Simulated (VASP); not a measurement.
# Hf4Br (R-3m) in VASP: a series of runs

Hf4Br is run at these levels: PBE; tasks: single point, relaxation of cell and atoms.

All numbers are computed with VASP 6.6.1; they aren't measurements. Logs are shortened: lines on timing, memory, paths and dates and some standing lists are left out, and cuts for length are marked.

## (1) The cell of the first run

The structure is trigonal, space group R-3m (No. 166). The conventional cell has a = 6.853 Å, b = 6.853 Å, c = 9.221 Å, α = 90.00°, β = 90.00°, γ = 120.00°. Within 3.3 Å of Hf (site symmetry -3m) lie 6 Hf at 2.51 Å. Hf (site symmetry 2/m) has 6 Hf at 2.51 to 3.43 Å and 2 Br at 3.43 Å within 3.5 Å. Within 4.7 Å of Br (site symmetry -3m) lie 20 Hf at 3.43 to 4.61 Å.

The cell was generated, and may not be a known phase.

## (2) Single point, PBE

Contents of INCAR:

```
PREC = Accurate
ENCUT = 520
EDIFF = 1E-7
ISMEAR = 0
SIGMA = 0.1
LREAL = F
LASPH = T
NELM = 100
ALGO = Normal
ISIF = 2
LWAVE = F
LCHARG = F
GGA = PE
NBANDS = 32
```

Contents of KPOINTS:

```
regular mesh
0
Gamma
  3 3 3
```

Contents of POSCAR:

```
Hf4Br
1.0
    3.4266064200      1.9783521400      3.0735527000
   -3.4266064200      1.9783521400      3.0735527000
    0.0000000000     -3.9567042800      3.0735527000
Hf Br
4 1
Direct
    0.5000000000      0.5000000000      0.5000000000
    0.5000000000      0.5000000000      0.0000000000
    0.0000000000      0.5000000000      0.5000000000
    0.5000000000      0.0000000000      0.5000000000
    0.0000000000      0.0000000000      0.0000000000
```

Potentials or basis: VASP PAW PBE potentials, release 64 (Hf_pv, Br).

Launch:

```console
> cat potpaw_PBE.64/Hf_pv/POTCAR potpaw_PBE.64/Br/POTCAR > POTCAR
> mpirun -np 1 vasp_std > vasp.out
```

OUTCAR:

```text
PREC = Accurate
   ENCUT = 520
   EDIFF = 1E-7
   ISMEAR = 0
   LREAL = F
   LASPH = T
   NELM = 100
   ISIF = 2
   GGA = PE

 ion  position               nearest neighbor table
   1  0.500  0.500  0.500-   3 2.51   4 2.51   4 2.51   3 2.51   2 2.51   2 2.51
   2  0.500  0.500  0.000-   1 2.51   1 2.51   3 3.43   4 3.43   4 3.43   3 3.43   4 3.66   4 3.66
                             3 3.66   3 3.66
   3  0.000  0.500  0.500-   1 2.51   1 2.51   4 3.43   4 3.43   2 3.43   2 3.43   2 3.66   2 3.66
                             4 3.66   4 3.66
   4  0.500  0.000  0.500-   1 2.51   1 2.51   3 3.43   3 3.43   2 3.43   2 3.43   2 3.66   2 3.66
                             3 3.66   3 3.66
   5  0.000  0.000  0.000-

  LATTYP: Found a trigonal (rhomboedric) cell.
 ALAT       =     5.0102130640
 COS(alpha) =     0.0644951270

  Lattice vectors:

 A1 = (   3.4266064200,   1.9783521400,   3.0735527000)
 A2 = (  -3.4266064200,   1.9783521400,   3.0735527000)
 A3 = (   0.0000000000,  -3.9567042800,   3.0735527000)

Analysis of symmetry for initial positions (statically):
=====================================================================
 Subroutine PRICEL returns:
 Original cell was already a primitive cell.

 Routine SETGRP: Setting up the symmetry group for a
 trigonal (rhombohedral) supercell.

 Subroutine GETGRP returns: Found 12 space group operations
 (whereof 12 operations were pure point group operations)
 out of a pool of 12 trial point group operations.

The static configuration has the point symmetry D_3d.

Analysis of symmetry for dynamics (positions and initial velocities):
=====================================================================
 Subroutine PRICEL returns:
 Original cell was already a primitive cell.

 Routine SETGRP: Setting up the symmetry group for a
 trigonal (rhombohedral) supercell.

 Subroutine GETGRP returns: Found 12 space group operations
 (whereof 12 operations were pure point group operations)
 out of a pool of 12 trial point group operations.

The dynamic configuration has the point symmetry D_3d.

 Subroutine INISYM returns: Found 12 space group operations
 (whereof 12 operations are pure point group operations),
 and found     1 'primitive' translations

----------------------------------------------------------------------------------------

                                     Primitive cell

  volume of cell :     125.0143

  direct lattice vectors                    reciprocal lattice vectors
     3.426606420  1.978352140  3.073552700     0.145916962  0.084245197  0.108452129
    -3.426606420  1.978352140  3.073552700    -0.145916962  0.084245197  0.108452129
     0.000000000 -3.956704280  3.073552700     0.000000000 -0.168490395  0.108452129

  length of vectors
     5.010213064  5.010213064  5.010213065     0.200376839  0.200376839  0.200376839

  position of ions in fractional coordinates (direct lattice)
     0.500000000  0.500000000  0.500000000
     0.500000000  0.500000000  1.000000000
     1.000000000  0.500000000  0.500000000
     0.500000000  1.000000000  0.500000000
     0.000000000  0.000000000  0.000000000

  ion indices of the primitive-cell ions
   primitive index   ion index
                 1           1
                 2           2
                 3           3
                 4           4
                 5           5

----------------------------------------------------------------------------------------

 KPOINTS: regular mesh

Automatic generation of k-mesh.
 Grid dimensions read from file:
 generate k-points for:    3    3    3

 Generating k-lattice:

  Cartesian coordinates                     Fractional coordinates (reciprocal lattice)
     0.048638987  0.028081732  0.036150710     0.333333333  0.000000000  0.000000000
    -0.048638987  0.028081732  0.036150710     0.000000000  0.333333333  0.000000000
     0.000000000 -0.056163465  0.036150710     0.000000000  0.000000000  0.333333333

  Length of vectors
     0.066792280  0.066792280  0.066792280

  Shift w.r.t. Gamma in fractional coordinates (k-lattice)
     0.000000000  0.000000000  0.000000000

 Subroutine IBZKPT returns following result:
 ===========================================

 Found      6 irreducible k-points:

 Following reciprocal coordinates:
            Coordinates               Weight
  0.000000  0.000000  0.000000      1.000000
  0.333333 -0.000000 -0.000000      6.000000
  0.333333  0.333333  0.000000      6.000000
 -0.333333  0.333333  0.000000      6.000000
  0.333333  0.333333  0.333333      2.000000
 -0.333333  0.333333  0.333333      6.000000
   k-points           NKPTS =      6   k-points in BZ     NKDIM =      6   number of bands    NBANDS=     32
   number of dos      NEDOS =    301   number of ions     NIONS =      5
   total plane-waves  NPLWV =  64000
   dimension x,y,z NGX =    40 NGY =   40 NGZ =   40
   dimension x,y,z NGXF=    80 NGYF=   80 NGZF=   80
   ions per type =               4   1
   NGX,Y,Z   is equivalent  to a cutoff of  13.27, 13.27, 13.27 a.u.
   NGXF,Y,Z  is equivalent  to a cutoff of  26.55, 26.55, 26.55 a.u.
 SYSTEM =  unknown system
   PREC   = accura    normal or accurate (medium, high low for compatibility)
   ISTART =      0    job   : 0-new  1-cont  2-samecut
   ICHARG =      2    charge: 1-file 2-atom 10-const
   ISPIN  =      1    spin polarized calculation?
   LNONCOLLINEAR =      F non collinear calculations
   LSORBIT =      F    spin-orbit coupling
   LASPH  =      T    aspherical Exc in radial PAW
   ENCUT  =  520.0 eV  38.22 Ry    6.18 a.u.   9.32  9.32  9.32*2*pi/ulx,y,z
   NELM   =    100;   NELMIN=  2; NELMDL= -5     # of ELM steps
   EDIFF  = 0.1E-06   stopping-criterion for ELM
   LREAL  =      F    real-space projection
   EDIFFG = 0.1E-05   stopping-criterion for IOM
   NSW    =      0    number of steps for IOM
   IBRION =     -1    ionic relax: 0-MD 1-quasi-New 2-CG
   NFREE  =      0    steps in history (QN), initial steepest desc. (CG)
   ISIF   =      2    stress and relaxation
   ISYM   =      2    0-nonsym 1-usesym 2-fastsym
   POTIM  = 0.5000    time-step for ionic-motion
   TEBEG  =    0.0;   TEEND  =   0.0 temperature during run
   PSTRESS=    0.0 pullay stress
   NELECT =      47.0000    total number of electrons
   NUPDOWN=      -1.0000    fix difference up-down
   EMIN   =  10.00;   EMAX   =-10.00  energy-range for DOS
   EFERMI =   0.00;   METHOD = LEGACY
   ISMEAR =     0;   SIGMA  =   0.10  broadening in eV -4-tet -1-fermi 0-gaus
   EFERMI_NEDOS =   21; number of points for ismear=-14 and -15
   IALGO  =     38    algorithm
   IMIX   =      4    mixing-type and parameters
     AMIX     =   0.40;   BMIX     =  1.00
     AMIX_MAG =   1.60;   BMIX_MAG =  1.00
  volume/ion in A,a.u.               =      25.00       168.73
  Fermi-wavevector in a.u.,A,eV,Ry     =   1.181556  2.232817 18.994739  1.396074
  Thomas-Fermi vector in A             =   2.317827
   LORBIT       =      0    0 simple, 1 ext, 2 COOP (PROOUT), +10 PAW based schemes
   GGA     = PE    functional components
   LHFCALC =     F    Hartree Fock is set to
   AEXX    =    0.0000 exact exchange contribution
   IVDW    =     0    specifies the selected vdW correction
   LEPSILON=     F    determine dielectric tensor
   LRPA    =     F    only Hartree local field effects (RPA)
 non-spin polarized calculation
 Gauss-broadening in eV      SIGMA  =   0.10
  energy-cutoff  :      520.00
  volume of cell :      125.01
 maximum number of plane-waves:      3366
 NGX is ok and might be reduce to    40

 number of electron      46.9999986 magnetization

 Free energy of the ion-electron system (eV)
  ---------------------------------------------------
  ext. energy  EPLUGINS =         0.00000000
  ---------------------------------------------------
  free energy    TOTEN  =       -34.18117753 eV

  energy without entropy =      -34.17170394  energy(sigma->0) =      -34.17644074

 E-fermi :   4.1707     XC(G=0): -10.3127

 val. band max:        4.0882517821   @ k =  -0.3333   0.3333   0.0000
 cond. band min:       4.3078819306   @ k =  -0.3333   0.3333   0.3333
 fundamental gap:      0.2196301485
 Fermi energy:         4.1707194740

 k-point     1 :       0.0000    0.0000    0.0000
  band No.  band energies     occupation
      1     -27.9797      2.00000
      2     -27.8361      2.00000
      3     -27.8361      2.00000
      4     -27.1296      2.00000
      5     -27.1296      2.00000
      6     -27.1148      2.00000
[... 24 lines left out ...]
     31       7.5574      0.00000
     32       7.9519      0.00000

 k-point     2 :       0.3333   -0.0000   -0.0000
  band No.  band energies     occupation
      1     -27.9175      2.00000
      2     -27.8167      2.00000
      3     -27.4161      2.00000
      4     -27.1284      2.00000
      5     -27.1260      2.00000
      6     -27.1153      2.00000
[... 24 lines left out ...]
     31       6.4183      0.00000
     32       6.6757      0.00000

 k-point     3 :       0.3333    0.3333    0.0000
  band No.  band energies     occupation
      1     -27.8509      2.00000
      2     -27.4404      2.00000
      3     -27.3612      2.00000
      4     -27.1768      2.00000
      5     -27.1218      2.00000
      6     -27.1207      2.00000
[... 24 lines left out ...]
     31       6.4768      0.00000
     32       6.6029      0.00000

 k-point     4 :      -0.3333    0.3333    0.0000
  band No.  band energies     occupation
      1     -27.8503      2.00000
      2     -27.4089      2.00000
      3     -27.3764      2.00000
      4     -27.1615      2.00000
      5     -27.1268      2.00000
      6     -27.1156      2.00000
[... 24 lines left out ...]
     31       6.2846      0.00000
     32       6.4870      0.00000

 k-point     5 :       0.3333    0.3333    0.3333
  band No.  band energies     occupation
      1     -27.4751      2.00000
      2     -27.3424      2.00000
      3     -27.3424      2.00000
      4     -27.1762      2.00000
      5     -27.1762      2.00000
      6     -27.1722      2.00000
[... 24 lines left out ...]
     31       6.6148      0.00000
     32       6.6148      0.00000

 k-point     6 :      -0.3333    0.3333    0.3333
  band No.  band energies     occupation
      1     -27.4306      2.00000
      2     -27.3603      2.00000
      3     -27.3328      2.00000
      4     -27.1772      2.00000
      5     -27.1634      2.00000
      6     -27.1529      2.00000
[... 24 lines left out ...]
     31       6.4009      0.00000
     32       6.7551      0.00000

------------------------ aborting loop because EDIFF is reached ----------------------------------------

  FORCE on cell =-STRESS in cart. coord.  units (eV):
  Direction    XX          YY          ZZ          XY          YZ          ZX
  --------------------------------------------------------------------------------------
  -------------------------------------------------------------------------------------
  Total        8.8793589      8.8793589      9.7307318      0.0000000     -0.0000000      0.0000000
  in kB      113.7974312    113.7974313    124.7085841      0.0000000     -0.0000000      0.0000000
  external PRESSURE =     117.4344822 kB  Pullay stress =       0.0000000 kB

 VOLUME and BASIS-vectors are now :
 -----------------------------------------------------------------------------
  energy-cutoff  :      520.00
  volume of cell :      125.01
      direct lattice vectors                 reciprocal lattice vectors
     3.426606420  1.978352140  3.073552700     0.145916962  0.084245197  0.108452129
    -3.426606420  1.978352140  3.073552700    -0.145916962  0.084245197  0.108452129
     0.000000000 -3.956704280  3.073552700     0.000000000 -0.168490395  0.108452129

 POSITION                                       TOTAL-FORCE (eV/Angst)
 -----------------------------------------------------------------------------------
      0.00000      0.00000      4.61033        -0.000000      0.000000      0.000000
      0.00000      1.97835      3.07355        -0.000000      0.000000     -0.000000
     -1.71330     -0.98918      3.07355         0.000000     -0.000000     -0.000000
      1.71330     -0.98918      3.07355         0.000000      0.000000      0.000000
      0.00000      0.00000      0.00000         0.000000     -0.000000     -0.000000
 -----------------------------------------------------------------------------------
    total drift:                                0.000000      0.000000     -0.000000

  FREE ENERGIE OF THE ION-ELECTRON SYSTEM (eV)
  ---------------------------------------------------
  free  energy   TOTEN  =       -34.1811775350 eV

  energy  without entropy=      -34.1717039388  energy(sigma->0) =      -34.17644074
```

Run time: 70 s. Hardware: 1 thread of Intel Xeon 8259CL, shared host; peak memory 0.24 GiB.

Results:

```yaml
Free_energy: -34.1812 eV
Pressure: 11.7 GPa
Band_gap_on_the_k_mesh: zero (an odd number of electrons rules out a gap without spin polarisation)
```

Stress tensor (GPa, compression positive):
```
11.38  0.00  0.00
 0.00 11.38  0.00
 0.00  0.00 12.47
```

Caveat: the k points lie up to 0.42 Å⁻¹ apart, too coarse for converged energies and pressures of a metal; spin-orbit coupling is left out, which moves the levels of the heavy elements.

## (3) Single point, PBE

This run uses another cell than the first one, of 29.50 Å³/atom.

Contents of INCAR:

```
SYSTEM = Hf4Br
  PREC = Accurate
  ENCUT = 520
  EDIFF = 1E-7
  ISMEAR = 0
  SIGMA = 0.1
  LREAL = .False.
  LASPH = .True.
  NELM = 80
  ALGO = Normal
  ISIF = 2
  LWAVE = .False.
  LCHARG = .True.
  GGA = PE
  LELF = .True.
  LVHAR = .True.
  NBANDS = 32
```

Contents of KPOINTS:

```
regular mesh
0
Gamma
  3 3 3
  0 0 0
```

Edit POSCAR of step 2 so:

```diff
@@ -2,5 +2,5 @@
 1.0
-    3.4266064200      1.9783521400      3.0735527000
-   -3.4266064200      1.9783521400      3.0735527000
-    0.0000000000     -3.9567042800      3.0735527000
+    2.9867157020      1.7243811146      4.7739812797
+   -2.9867157020      1.7243811146      4.7739812797
+    0.0000000000     -3.4487622291      4.7739812797
 Hf Br
```

Potentials or basis: VASP PAW PBE potentials, release 64 (Hf_pv, Br).

Launch:

```console
> cat potpaw_PBE.64/Hf_pv/POTCAR potpaw_PBE.64/Br/POTCAR > POTCAR
> mpirun -np 1 vasp_std > vasp.out
```

It took 1.9 min on 1 thread of Intel Xeon 8259CL, shared host; peak memory 0.31 GiB.

The run converged. Its results:

```
Free energy            : -36.0491 eV
Pressure               : -0.1 GPa
Band gap on the k mesh : zero (an odd number of electrons rules out a gap without spin polarisation)
```

Stress tensor (GPa, compression positive):
```
-0.19  0.00  0.00
 0.00 -0.19  0.00
 0.00  0.00 -0.03
```

Levels at points of the mesh, in eV from the Fermi level:
| k point | band 20 | band 21 | band 22 | band 23 | band 24 | band 25 | band 26 | band 27 |
| --- | --- | --- | --- | --- | --- | --- | --- | --- |
| (0.00, 0.00, 0.00) | -2.25 | -1.97 | -1.13 | -1.13 | -0.54 | -0.54 | 0.28 | 2.48 |

Caveat: the k points lie up to 0.43 Å⁻¹ apart, too coarse for converged energies and pressures of a metal; spin-orbit coupling is left out, which moves the levels of the heavy elements.

## (4) Relaxation of cell and atoms, PBE

Contents of INCAR:

```
SYSTEM = Hf4Br
ALGO     = Normal         ! electronic algorithm
EDIFF    = 1E-6           ! SCF threshold, eV
EDIFFG   = -0.04          ! ionic threshold
ENCUT    = 600            ! plane-wave cutoff, eV
GGA      = PE             ! functional
IBRION   = 2              ! ionic algorithm
ISIF     = 3              ! what is computed and relaxed
ISMEAR   = 0              ! smearing method
LASPH    = .TRUE.         ! aspherical terms in the spheres
LCHARG   = .FALSE.        ! write CHGCAR
LREAL    = .FALSE.        ! projectors in reciprocal space
LWAVE    = .FALSE.        ! write WAVECAR
NELM     = 80             ! most SCF steps
NSW      = 90             ! ionic steps
PREC     = Accurate       ! precision mode
SIGMA    = 0.1            ! smearing width, eV
```

Contents of KPOINTS:

```
k-points
0
G
  3 3 3
  0 0 0
```

Edit POSCAR of step 3 so:

```diff
@@ -2,5 +2,5 @@
 1.0
-    2.9867157020      1.7243811146      4.7739812797
-   -2.9867157020      1.7243811146      4.7739812797
-    0.0000000000     -3.4487622291      4.7739812797
+    3.4266064200      1.9783521400      3.0735527000
+   -3.4266064200      1.9783521400      3.0735527000
+    0.0000000000     -3.9567042800      3.0735527000
 Hf Br
```

Launch:

```console
> cat potpaw_PBE.64/Hf_pv/POTCAR potpaw_PBE.64/Br/POTCAR > POTCAR
> mpirun -np 1 vasp_std > vasp.out
```

Wall time 15 min (1 thread of Intel Xeon 8259CL, shared host); peak memory 0.26 GiB.

The run converged. Its results:

* Free energy: -36.0280 eV
* Relaxed volume: 29.42 Å³/atom
* Relaxed cell: a = 5.881 Å, b = 5.881 Å, c = 5.881 Å, α = 61.00°, β = 61.00°, γ = 61.00°
* Space group after relaxing (to 0.1 Å): R-3m (No. 166)
* Energy gained by relaxing: 369.3 meV/atom
* Ionic steps: 26
* Pressure after relaxing: 0.0 GPa
* Band gap on the k mesh: zero (an odd number of electrons rules out a gap without spin polarisation)

Step by step:
| step | energy change (eV) | largest force (eV/Å) | pressure (GPa) | volume (Å³) |
| --- | --- | --- | --- | --- |
| 1 | 0.0000 | 0.0000 | 11.75 | 125.01 |
| 2 | -0.4938 | 0.0000 | -4.19 | 161.20 |
| 3 | -0.6980 | 0.0000 | -0.01 | 146.71 |
| 4 | -0.6978 | 0.0000 | -0.18 | 147.17 |
| 5 | -0.7019 | 0.0000 | -0.18 | 147.17 |
| 6 | -0.7148 | 0.0000 | -0.17 | 147.16 |
| 7 | -0.7431 | 0.0000 | -0.07 | 146.98 |
| 8 | -0.8295 | 0.0000 | 0.40 | 146.07 |
| 9 | -1.3221 | 0.0000 | 1.45 | 142.19 |
| 10 | -1.1016 | 0.0000 | 11.33 | 127.53 |
| 11 | -1.6464 | 0.0000 | 4.10 | 136.34 |
| 12 | -1.5954 | 0.0000 | 6.28 | 133.02 |
| 13 | -1.5959 | 0.0000 | 6.28 | 133.04 |
| 14 | -1.5973 | 0.0000 | 6.28 | 133.07 |
| 15 | -1.5997 | 0.0000 | 6.28 | 133.15 |
| 16 | -1.6025 | 0.0000 | 6.27 | 133.29 |
| 17 | -1.5991 | 0.0000 | 6.33 | 133.55 |
| 18 | -1.6027 | 0.0000 | 6.27 | 133.38 |
| 19 | -1.6059 | 0.0000 | 6.23 | 133.46 |
| 20 | -1.6153 | 0.0000 | 6.08 | 133.71 |
| 21 | -1.6335 | 0.0000 | 5.80 | 134.20 |
| 22 | -1.6675 | 0.0000 | 5.25 | 135.18 |
| 23 | -1.7260 | 0.0000 | 4.20 | 137.17 |
| 24 | -1.8070 | 0.0000 | 2.28 | 141.21 |
| 25 | -1.8393 | 0.0000 | -0.88 | 149.52 |
| 26 | -1.8464 | 0.0000 | -0.05 | 147.08 |

Final structure:
```
CELL_PARAMETERS angstrom
2.98487 1.72332 4.76557
-2.98487 1.72332 4.76557
0.00000 -3.44663 4.76557
ATOMIC_POSITIONS crystal
Hf 0.50000 0.50000 0.50000
Hf 0.50000 0.50000 0.00000
Hf 0.00000 0.50000 0.50000
Hf 0.50000 0.00000 0.50000
Br 0.00000 0.00000 0.00000
```

Levels at points of the mesh, in eV from the Fermi level:
```tsv
k point	band 21	band 22	band 23	band 24	band 25	band 26
(0.00, 0.00, 0.00)	-1.97	-1.14	-1.14	-0.55	-0.55	0.28
```

Caveat: the k points lie up to 0.43 Å⁻¹ apart in the final cell, too coarse for converged energies and pressures of a metal; the volume moved by over 15 % at a fixed basis, so the end points are rough; spin-orbit coupling is left out, which moves the levels of the heavy elements.

[end of part 1 of 2]

The gap in the log of VASP goes by the Fermi energy; the results here count the filled bands.